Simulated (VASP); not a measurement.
# Cd3HgTe4 (I-42m) in VASP: single point with PBE

Aim: the single point of Cd3HgTe4 with PBE.

Everything below comes from runs of VASP 6.6.1. Logs are shortened: lines on timing, memory, paths and dates and some standing lists are left out, and cuts for length are marked.

### Step 1. The cell of the first run

It takes space group I-42m (No. 121, tetragonal). The conventional cell has a = 6.561 Å, b = 6.561 Å, c = 13.124 Å, α = 90.00°, β = 90.00°, γ = 90.00°. Cd (site symmetry -4) has 4 Te at 2.84 Å within 3.7 Å. Within 3.7 Å of Cd (site symmetry -42m) lie 4 Te at 2.84 Å. Within 3.7 Å of Te (site symmetry m) lie 3 Cd at 2.84 Å and 1 Hg at 2.85 Å. Hg (site symmetry -42m) has 4 Te at 2.85 Å within 3.8 Å.

### Step 2. Single point, PBE

INCAR reads:

```
PREC = Accurate
ENCUT = 520
EDIFF = 1E-6
ISMEAR = 0
SIGMA = 0.01
LREAL = F
LASPH = T
NELM = 80
ALGO = Normal
ISIF = 2
LWAVE = F
LCHARG = F
GGA = PE
NBANDS = 46
```

KPOINTS reads:

```
regular mesh
0
Gamma
  6 6 6
```

POSCAR reads:

```
Cd3HgTe4
1.0
   -3.2805909670      3.2805909670      6.5620113038
    3.2805909670     -3.2805909670      6.5620113038
    3.2805909670      3.2805909670     -6.5620113038
Cd Te Hg
3 4 1
Direct
    0.7500000000      0.2500000000      0.5000000000
    0.5000000000      0.5000000000      0.0000000000
    0.2500000000      0.7500000000      0.5000000000
    0.1252970005      0.6240322503      0.0000000000
    0.8747029995      0.8747029995      0.4987352498
    0.6240322503      0.1252970005      0.0000000000
    0.3759677497      0.3759677497      0.5012647502
    0.0000000000      0.0000000000      0.0000000000
```

Potentials or basis: VASP PAW PBE potentials, release 64 (Cd, Te, Hg).

Launch:

```bash
$ cat potpaw_PBE.64/Cd/POTCAR potpaw_PBE.64/Te/POTCAR potpaw_PBE.64/Hg/POTCAR > POTCAR
$ mpirun -np 1 vasp_std > vasp.out
```

OUTCAR:

```text
PREC = Accurate
   ENCUT = 520
   EDIFF = 1E-6
   ISMEAR = 0
   LREAL = F
   LASPH = T
   NELM = 80
   ISIF = 2
   GGA = PE

 ion  position               nearest neighbor table
   1  0.750  0.250  0.500-   4 2.84   7 2.84   6 2.84   5 2.84
   2  0.500  0.500  0.000-   4 2.84   5 2.84   6 2.84   7 2.84
   3  0.250  0.750  0.500-   6 2.84   7 2.84   4 2.84   5 2.84
   4  0.125  0.624  0.000-   3 2.84   1 2.84   2 2.84   8 2.85
   5  0.875  0.875  0.499-   1 2.84   3 2.84   2 2.84   8 2.85
   6  0.624  0.125  0.000-   1 2.84   3 2.84   2 2.84   8 2.85
   7  0.376  0.376  0.501-   1 2.84   3 2.84   2 2.84   8 2.85
   8  0.000  0.000  0.000-   7 2.85   4 2.85   6 2.85   5 2.85

  LATTYP: Found a body centered tetragonal cell.
 ALAT       =     6.5611819340
 C/A-ratio  =     2.0002528111

  Lattice vectors:

 A1 = (  -3.2805909670,   3.2805909670,   6.5620113038)
 A2 = (   3.2805909670,  -3.2805909670,   6.5620113038)
 A3 = (   3.2805909670,   3.2805909670,  -6.5620113038)

Analysis of symmetry for initial positions (statically):
=====================================================================
 Subroutine PRICEL returns:
 Original cell was already a primitive cell.

 Routine SETGRP: Setting up the symmetry group for a
 body centered tetragonal supercell.

 Subroutine GETGRP returns: Found  8 space group operations
 (whereof  8 operations were pure point group operations)
 out of a pool of 16 trial point group operations.

The static configuration has the point symmetry D_2d.

Analysis of symmetry for dynamics (positions and initial velocities):
=====================================================================
 Subroutine PRICEL returns:
 Original cell was already a primitive cell.

 Routine SETGRP: Setting up the symmetry group for a
 body centered tetragonal supercell.

 Subroutine GETGRP returns: Found  8 space group operations
 (whereof  8 operations were pure point group operations)
 out of a pool of 16 trial point group operations.

The dynamic configuration has the point symmetry D_2d.

 Subroutine INISYM returns: Found  8 space group operations
 (whereof  8 operations are pure point group operations),
 and found     1 'primitive' translations

----------------------------------------------------------------------------------------
[... 102 lines left out ...]
   LASPH  =      T    aspherical Exc in radial PAW
   ENCUT  =  520.0 eV  38.22 Ry    6.18 a.u.  14.94 14.94 14.94*2*pi/ulx,y,z
   NELM   =     80;   NELMIN=  2; NELMDL= -5     # of ELM steps
   EDIFF  = 0.1E-05   stopping-criterion for ELM
   LREAL  =      F    real-space projection
   EDIFFG = 0.1E-04   stopping-criterion for IOM
   NSW    =      0    number of steps for IOM
   IBRION =     -1    ionic relax: 0-MD 1-quasi-New 2-CG
   NFREE  =      0    steps in history (QN), initial steepest desc. (CG)
   ISIF   =      2    stress and relaxation
   ISYM   =      2    0-nonsym 1-usesym 2-fastsym
   POTIM  = 0.5000    time-step for ionic-motion
   TEBEG  =    0.0;   TEEND  =   0.0 temperature during run
   PSTRESS=    0.0 pullay stress
   NELECT =      72.0000    total number of electrons
   NUPDOWN=      -1.0000    fix difference up-down
   EMIN   =  10.00;   EMAX   =-10.00  energy-range for DOS
   EFERMI =   0.00;   METHOD = LEGACY
   ISMEAR =     0;   SIGMA  =   0.01  broadening in eV -4-tet -1-fermi 0-gaus
   EFERMI_NEDOS =   21; number of points for ismear=-14 and -15
   IALGO  =     38    algorithm
   IMIX   =      4    mixing-type and parameters
     AMIX     =   0.40;   BMIX     =  1.00
     AMIX_MAG =   1.60;   BMIX_MAG =  1.00
  volume/ion in A,a.u.               =      35.31       238.29
  Fermi-wavevector in a.u.,A,eV,Ry     =   1.037971  1.961481 14.658701  1.077384
  Thomas-Fermi vector in A             =   2.172434
   LORBIT       =      0    0 simple, 1 ext, 2 COOP (PROOUT), +10 PAW based schemes
   GGA     = PE    functional components
   LHFCALC =     F    Hartree Fock is set to
   AEXX    =    0.0000 exact exchange contribution
   IVDW    =     0    specifies the selected vdW correction
   LEPSILON=     F    determine dielectric tensor
   LRPA    =     F    only Hartree local field effects (RPA)
 non-spin polarized calculation
 Gauss-broadening in eV      SIGMA  =   0.01
  energy-cutoff  :      520.00
  volume of cell :      282.49
 maximum number of plane-waves:      7662
   NGX = 29   NGY = 29   NGZ = 29

 number of electron      71.9999988 magnetization

 Free energy of the ion-electron system (eV)
  ---------------------------------------------------
  ext. energy  EPLUGINS =         0.00000000
  ---------------------------------------------------
  free energy    TOTEN  =       -18.03128808 eV

  energy without entropy =      -18.03128808  energy(sigma->0) =      -18.03128808

 E-fermi :   2.2277     XC(G=0):  -8.4511

 val. band max:        2.1707218996   @ k =   0.0000   0.0000   0.0000
 cond. band min:       2.4507114736   @ k =   0.0000   0.0000   0.0000
 fundamental gap:      0.2799895740
 Fermi energy:         2.2276770613

 k-point     1 :       0.0000    0.0000    0.0000
  band No.  band energies     occupation
      1      -8.9757      2.00000
      2      -8.4461      2.00000
      3      -8.4461      2.00000
      4      -8.4448      2.00000
      5      -6.0615      2.00000
      6      -6.0615      2.00000
[... 1165 lines left out ...]
     45       7.0863      0.00000
     46       7.3927      0.00000

 [... further k-points ...]
[... 5 lines left out ...]
  --------------------------------------------------------------------------------------
  -------------------------------------------------------------------------------------
  Total        2.1316245      2.1316245      2.1346062      0.0000000      0.0000000      0.0000000
  in kB       12.0898290     12.0898290     12.1067397      0.0000000      0.0000000      0.0000000
  external PRESSURE =      12.0954659 kB  Pullay stress =       0.0000000 kB

 VOLUME and BASIS-vectors are now :
 -----------------------------------------------------------------------------
  energy-cutoff  :      520.00
  volume of cell :      282.49
      direct lattice vectors                 reciprocal lattice vectors
    -3.280590967  3.280590967  6.562011304     0.000000000  0.152411564  0.076196150
     3.280590967 -3.280590967  6.562011304     0.152411564  0.000000000  0.076196150
     3.280590967  3.280590967 -6.562011304     0.152411564  0.152411564  0.000000000

 POSITION                                       TOTAL-FORCE (eV/Angst)
 -----------------------------------------------------------------------------------
      0.00000      3.28059      3.28101        -0.000000     -0.000000      0.000000
      0.00000      0.00000      6.56201        -0.000000     -0.000000      0.000000
      3.28059      0.00000      3.28101        -0.000000     -0.000000      0.000000
      1.63615     -1.63615      4.91711        -0.009881      0.009881     -0.010070
      1.63615      1.63615      8.20692        -0.009881     -0.009881      0.010070
     -1.63615      1.63615      4.91711         0.009881     -0.009881     -0.010070
      1.64444      1.64444      1.64490         0.009881      0.009881      0.010070
      0.00000      0.00000      0.00000        -0.000000      0.000000      0.000000
 -----------------------------------------------------------------------------------
    total drift:                               -0.000008     -0.000008     -0.000008

  FREE ENERGIE OF THE ION-ELECTRON SYSTEM (eV)
  ---------------------------------------------------
  free  energy   TOTEN  =       -18.0312880771 eV

  energy  without entropy=      -18.0312880771  energy(sigma->0) =      -18.03128808
```

OSZICAR:

```text
N       E                     dE             d eps       ncg     rms          rms(c)
DAV:   1     0.470334526214E+03    0.47033E+03   -0.31851E+04  2760   0.136E+03
DAV:   2     0.953346105424E+01   -0.46080E+03   -0.44709E+03  3002   0.321E+02
DAV:   3    -0.184669506545E+02   -0.28000E+02   -0.27822E+02  3204   0.775E+01
DAV:   4    -0.189215567806E+02   -0.45461E+00   -0.45423E+00  3336   0.860E+00
DAV:   5    -0.189272835955E+02   -0.57268E-02   -0.57266E-02  3232   0.107E+00    0.112E+01
DAV:   6    -0.180647906724E+02    0.86249E+00   -0.20127E+00  2936   0.104E+01    0.907E+00
DAV:   7    -0.180319578353E+02    0.32833E-01   -0.79483E-01  2990   0.331E+00    0.353E+00
DAV:   8    -0.180301711756E+02    0.17867E-02   -0.71915E-02  2964   0.201E+00    0.119E+00
DAV:   9    -0.180312853173E+02   -0.11141E-02   -0.82657E-03  3032   0.685E-01    0.345E-01
DAV:  10    -0.180311625451E+02    0.12277E-03   -0.12514E-03  3024   0.242E-01    0.132E-01
DAV:  11    -0.180312814672E+02   -0.11892E-03   -0.86588E-04  3130   0.164E-01    0.459E-02
DAV:  12    -0.180312843913E+02   -0.29241E-05   -0.89053E-05  3066   0.615E-02    0.500E-02
DAV:  13    -0.180312811714E+02    0.32199E-05   -0.41335E-05  2966   0.314E-02    0.168E-02
DAV:  14    -0.180312865103E+02   -0.53389E-05   -0.18133E-05  2826   0.165E-02    0.220E-02
DAV:  15    -0.180312876121E+02   -0.11018E-05   -0.97314E-07  2042   0.441E-03    0.497E-03
DAV:  16    -0.180312880771E+02   -0.46505E-06   -0.31999E-07  1806   0.260E-03
   1 F= -.18031288E+02 E0= -.18031288E+02  d E =-.444339E-18
```

It took 5.6 min on 1 thread of Intel Xeon 6975P-C (Granite Rapids), shared host; peak memory 0.71 GiB.

Results:

| Property | Result |
| --- | --- |
| Free energy | -18.0313 eV |
| Pressure | 1.2 GPa |
| Largest force | 0.017 eV/Å |
| Band gap on the k mesh | 0.28 eV |

Forces in eV/Å, atoms in the order of the input:
```
Cd   0.000  0.000  0.000
Cd   0.000  0.000  0.000
Cd   0.000  0.000  0.000
Te  -0.010  0.010 -0.010
Te  -0.010 -0.010  0.010
Te   0.010 -0.010 -0.010
Te   0.010  0.010  0.010
Hg   0.000  0.000  0.000
```

Levels at points of the mesh, in eV from the valence-band top:
| k point | band 32 | band 33 | band 34 | band 35 | band 36 | band 37 | band 38 | band 39 | band 40 | band 41 |
| --- | --- | --- | --- | --- | --- | --- | --- | --- | --- | --- |
| (0.00, 0.00, 0.00) | -1.83 | -1.83 | 0.00 | 0.00 | 0.00 | 0.28 | 2.43 | 2.67 | 3.74 | 4.03 |
| (0.50, 0.00, 0.00) | -1.49 | -1.43 | -1.40 | -0.86 | -0.75 | 2.39 | 2.91 | 3.38 | 3.46 | 3.93 |
| (0.50, 0.50, 0.00) | -0.85 | -0.80 | -0.74 | -0.71 | -0.70 | 1.22 | 1.71 | 2.76 | 2.96 | 5.08 |
| (0.50, 0.50, 0.50) | -1.79 | -1.12 | -1.12 | -0.99 | -0.99 | 1.96 | 2.67 | 2.67 | 2.69 | 2.78 |

Caveat: spin-orbit coupling is left out, which moves the levels of the heavy elements.
